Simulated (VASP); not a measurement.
# Ba4Nb (I-43m) in VASP: single point with PBE

Aim: the single point of Ba4Nb with PBE.

Program: VASP 6.6.1. These are calculated values, not measurements. Logs are shortened: lines on timing, memory, paths and dates and some standing lists are left out, and cuts for length are marked.

## Step 1: The cell of the first run

Symmetry: I-43m, No. 217, cubic system. Conventional cell: a = 8.010 Å, b = 8.010 Å, c = 8.010 Å, α = 90.00°, β = 90.00°, γ = 90.00°. Ba (site symmetry 3m) has 1 Nb at 2.71 Å within 3.6 Å. Within 3.6 Å of Nb (site symmetry -43m) lie 4 Ba at 2.71 Å.

The cell was generated, and may not be a known phase.

## Step 2: Single point, PBE

INCAR reads:

```
SYSTEM = Ba4Nb
PREC = Accurate
ENCUT = 500
EDIFF = 1E-6
ISMEAR = 0
SIGMA = 0.1
LREAL = .False.
LASPH = .True.
NELM = 120
ALGO = Normal
ISIF = 2
LWAVE = .False.
LCHARG = .False.
GGA = PE
NBANDS = 34
GGA_COMPAT = .False.
```

KPOINTS reads:

```
regular mesh
0
Gamma
  4 4 4
  0 0 0
```

POSCAR reads:

```
Ba4Nb
1.0
   -4.0049991726      4.0049991726      4.0049991726
    4.0049991726     -4.0049991726      4.0049991726
    4.0049991726      4.0049991726     -4.0049991726
Ba Nb
4 1
Direct
    0.3912749928      0.3912749928      0.3912749928
    0.6087250072      0.0000000000      0.0000000000
    0.0000000000      0.0000000000      0.6087250072
    0.0000000000      0.6087250072      0.0000000000
    0.0000000000      0.0000000000      0.0000000000
```

Potentials or basis: VASP PAW PBE potentials, release 64 (Ba_sv, Nb_sv).

Run with:

```bash
$ cat potpaw_PBE.64/Ba_sv/POTCAR potpaw_PBE.64/Nb_sv/POTCAR > POTCAR
$ mpirun -np 1 vasp_std > vasp.out
```

OUTCAR:

```text
SYSTEM = Ba4Nb
   PREC = Accurate
   ENCUT = 500
   EDIFF = 1E-6
   ISMEAR = 0
   LREAL = .False.
   LASPH = .True.
   NELM = 120
   ISIF = 2
   GGA = PE

 ion  position               nearest neighbor table
   1  0.391  0.391  0.391-   5 2.71   4 4.19   2 4.19   2 4.19   3 4.19   4 4.19   3 4.19   3 4.43
                             4 4.43   2 4.43
   2  0.609  0.000  0.000-   5 2.71   3 4.19   1 4.19   4 4.19   1 4.19   3 4.19   4 4.19   3 4.43
                             4 4.43   1 4.43
   3  0.000  0.000  0.609-   5 2.71   4 4.19   1 4.19   2 4.19   2 4.19   4 4.19   1 4.19   2 4.43
                             4 4.43   1 4.43
   4  0.000  0.609  0.000-   5 2.71   3 4.19   1 4.19   2 4.19   2 4.19   3 4.19   1 4.19   2 4.43
                             3 4.43   1 4.43
   5  0.000  0.000  0.000-   1 2.71   2 2.71   3 2.71   4 2.71

  LATTYP: Found a body centered cubic cell.
 ALAT       =     8.0099983452

  Lattice vectors:

 A1 = (  -4.0049991726,   4.0049991726,   4.0049991726)
 A2 = (   4.0049991726,  -4.0049991726,   4.0049991726)
 A3 = (   4.0049991726,   4.0049991726,  -4.0049991726)

Analysis of symmetry for initial positions (statically):
=====================================================================
 Subroutine PRICEL returns:
 Original cell was already a primitive cell.

 Routine SETGRP: Setting up the symmetry group for a
 body centered cubic supercell.

 Subroutine GETGRP returns: Found 24 space group operations
 (whereof 24 operations were pure point group operations)
 out of a pool of 48 trial point group operations.

The static configuration has the point symmetry T_d .

Analysis of symmetry for dynamics (positions and initial velocities):
=====================================================================
 Subroutine PRICEL returns:
 Original cell was already a primitive cell.

 Routine SETGRP: Setting up the symmetry group for a
 body centered cubic supercell.

 Subroutine GETGRP returns: Found 24 space group operations
 (whereof 24 operations were pure point group operations)
 out of a pool of 48 trial point group operations.

The dynamic configuration has the point symmetry T_d .

 Subroutine INISYM returns: Found 24 space group operations
 (whereof 24 operations are pure point group operations),
 and found     1 'primitive' translations

----------------------------------------------------------------------------------------
[... 82 lines left out ...]
   EDIFF  = 0.1E-05   stopping-criterion for ELM
   LREAL  =      F    real-space projection
   EDIFFG = 0.1E-04   stopping-criterion for IOM
   NSW    =      0    number of steps for IOM
   IBRION =     -1    ionic relax: 0-MD 1-quasi-New 2-CG
   NFREE  =      0    steps in history (QN), initial steepest desc. (CG)
   ISIF   =      2    stress and relaxation
   ISYM   =      2    0-nonsym 1-usesym 2-fastsym
   POTIM  = 0.5000    time-step for ionic-motion
   TEBEG  =    0.0;   TEEND  =   0.0 temperature during run
   PSTRESS=    0.0 pullay stress
   NELECT =      53.0000    total number of electrons
   NUPDOWN=      -1.0000    fix difference up-down
   EMIN   =  10.00;   EMAX   =-10.00  energy-range for DOS
   EFERMI =   0.00;   METHOD = LEGACY
   ISMEAR =     0;   SIGMA  =   0.10  broadening in eV -4-tet -1-fermi 0-gaus
   EFERMI_NEDOS =   21; number of points for ismear=-14 and -15
   IALGO  =     38    algorithm
   IMIX   =      4    mixing-type and parameters
     AMIX     =   0.40;   BMIX     =  1.00
     AMIX_MAG =   1.60;   BMIX_MAG =  1.00
  volume/ion in A,a.u.               =      51.39       346.81
  Fermi-wavevector in a.u.,A,eV,Ry     =   0.967263  1.827861 12.729567  0.935597
  Thomas-Fermi vector in A             =   2.097133
   LORBIT       =      0    0 simple, 1 ext, 2 COOP (PROOUT), +10 PAW based schemes
   GGA     = PE    functional components
   LHFCALC =     F    Hartree Fock is set to
   AEXX    =    0.0000 exact exchange contribution
   IVDW    =     0    specifies the selected vdW correction
   LEPSILON=     F    determine dielectric tensor
   LRPA    =     F    only Hartree local field effects (RPA)
 non-spin polarized calculation
 Gauss-broadening in eV      SIGMA  =   0.10
  energy-cutoff  :      500.00
  volume of cell :      256.96
 maximum number of plane-waves:      6602
 NGX is ok and might be reduce to    54
   NGX = 25   NGY = 25   NGZ = 25

 number of electron      52.9999998 magnetization

 Free energy of the ion-electron system (eV)
  ---------------------------------------------------
  ext. energy  EPLUGINS =         0.00000000
  ---------------------------------------------------
  free energy    TOTEN  =       -13.69011895 eV

  energy without entropy =      -13.63975709  energy(sigma->0) =      -13.66493802

 E-fermi :   2.1635     XC(G=0):  -7.7294

 val. band max:        2.0979379564   @ k =   0.5000   0.0000   0.0000
 cond. band min:       2.1727250720   @ k =   0.2500   0.2500   0.0000
 fundamental gap:      0.0747871155
 Fermi energy:         2.1634713501

 k-point     1 :       0.0000    0.0000    0.0000
  band No.  band energies     occupation
      1     -51.8058      2.00000
      2     -28.1919      2.00000
      3     -28.1919      2.00000
      4     -28.1919      2.00000
      5     -26.1842      2.00000
      6     -26.0054      2.00000
[... 285 lines left out ...]
     33       3.4135      0.00000
     34       3.4274      0.00000

------------------------ aborting loop because EDIFF is reached ----------------------------------------

  FORCE on cell =-STRESS in cart. coord.  units (eV):
  Direction    XX          YY          ZZ          XY          YZ          ZX
  --------------------------------------------------------------------------------------
  -------------------------------------------------------------------------------------
  Total        1.3566396      1.3566396      1.3566396      0.0000000      0.0000000      0.0000000
  in kB        8.4587812      8.4587812      8.4587812      0.0000000      0.0000000      0.0000000
  external PRESSURE =       8.4587812 kB  Pullay stress =       0.0000000 kB

 VOLUME and BASIS-vectors are now :
 -----------------------------------------------------------------------------
  energy-cutoff  :      500.00
  volume of cell :      256.96
      direct lattice vectors                 reciprocal lattice vectors
    -4.004999173  4.004999173  4.004999173     0.000000000  0.124843971  0.124843971
     4.004999173 -4.004999173  4.004999173     0.124843971  0.000000000  0.124843971
     4.004999173  4.004999173 -4.004999173     0.124843971  0.124843971  0.000000000

 POSITION                                       TOTAL-FORCE (eV/Angst)
 -----------------------------------------------------------------------------------
      1.56706      1.56706      1.56706         0.251293      0.251293      0.251293
     -2.43794      2.43794      2.43794         0.251293     -0.251293     -0.251293
      2.43794      2.43794     -2.43794        -0.251293     -0.251293      0.251293
      2.43794     -2.43794      2.43794        -0.251293      0.251293     -0.251293
      0.00000      0.00000      0.00000        -0.000000     -0.000000      0.000000
 -----------------------------------------------------------------------------------
    total drift:                                0.000001      0.000001      0.000002

  FREE ENERGIE OF THE ION-ELECTRON SYSTEM (eV)
  ---------------------------------------------------
  free  energy   TOTEN  =       -13.6901189495 eV

  energy  without entropy=      -13.6397570885  energy(sigma->0) =      -13.66493802
```

OSZICAR:

```text
N       E                     dE             d eps       ncg     rms          rms(c)
DAV:   1     0.490670511055E+03    0.49067E+03   -0.22525E+04   544   0.129E+03
DAV:   2     0.326993653313E+02   -0.45797E+03   -0.44859E+03   720   0.344E+02
DAV:   3    -0.152842442758E+02   -0.47984E+02   -0.47435E+02   832   0.114E+02
DAV:   4    -0.185354941769E+02   -0.32512E+01   -0.32076E+01   920   0.274E+01
DAV:   5    -0.186468194308E+02   -0.11133E+00   -0.11056E+00   852   0.368E+00    0.129E+01
DAV:   6    -0.186657197116E+02   -0.18900E-01   -0.11437E+02   800   0.294E+01    0.120E+01
DAV:   7    -0.139461535356E+02    0.47196E+01   -0.18788E+01   760   0.167E+01    0.601E+00
DAV:   8    -0.141652699001E+02   -0.21912E+00   -0.85832E+00   832   0.130E+01    0.509E+00
DAV:   9    -0.136983579772E+02    0.46691E+00   -0.51869E+00   806   0.879E+00    0.890E-01
DAV:  10    -0.136897195622E+02    0.86384E-02   -0.16853E-01   848   0.168E+00    0.332E-01
DAV:  11    -0.136902893900E+02   -0.56983E-03   -0.10198E-02   860   0.514E-01    0.210E-01
DAV:  12    -0.136901201184E+02    0.16927E-03   -0.10339E-03   768   0.163E-01    0.738E-02
DAV:  13    -0.136901327275E+02   -0.12609E-04   -0.78117E-04   894   0.110E-01    0.233E-02
DAV:  14    -0.136901191231E+02    0.13604E-04   -0.18659E-04   776   0.535E-02    0.552E-03
DAV:  15    -0.136901189495E+02    0.17357E-06   -0.89480E-06   614   0.137E-02
   1 F= -.13690119E+02 E0= -.13664938E+02  d E =-.503619E-01
```

stdout:

```text
POSCAR found type information on POSCAR BaNb
 POSCAR found :  2 types and       5 ions
 scaLAPACK will be used
 LDA part: xc-table for (Slater+PW92), standard interpolation
 POSCAR, INCAR and KPOINTS ok, starting setup
 FFT: planning ... GRIDC
 FFT: planning ... GRID_SOFT
 FFT: planning ... GRID
 WAVECAR not read
 entering main loop
```

Run time: 2.7 min. Hardware: 1 thread of Intel Xeon 8481C, shared host; peak memory 0.39 GiB.

What came out:

```
Free energy            : -13.6901 eV
Pressure               : 0.8 GPa
Largest force          : 0.435 eV/Å
Band gap on the k mesh : zero (an odd number of electrons rules out a gap without spin polarisation)
```

Forces on the atoms (eV/Å):
```
Ba   0.251  0.251  0.251
Ba   0.251 -0.251 -0.251
Ba  -0.251 -0.251  0.251
Ba  -0.251  0.251 -0.251
Nb   0.000  0.000  0.000
```

Levels at points of the mesh, in eV from the Fermi level:
| k point | band 23 | band 24 | band 25 | band 26 | band 27 | band 28 | band 29 | band 30 |
| --- | --- | --- | --- | --- | --- | --- | --- | --- |
| (0.00, 0.00, 0.00) | -1.22 | -0.98 | -0.98 | -0.98 | 0.09 | 0.50 | 0.50 | 1.96 |
| (0.50, 0.00, 0.00) | -0.80 | -0.79 | -0.77 | -0.49 | -0.07 | 0.03 | 0.93 | 1.32 |
| (0.50, 0.50, 0.50) | -0.73 | -0.38 | -0.38 | 0.72 | 0.72 | 0.82 | 0.82 | 0.82 |

Caveat: spin-orbit coupling is left out, which moves the levels of the heavy elements.

The gap in the log of VASP goes by the Fermi energy; the results here count the filled bands.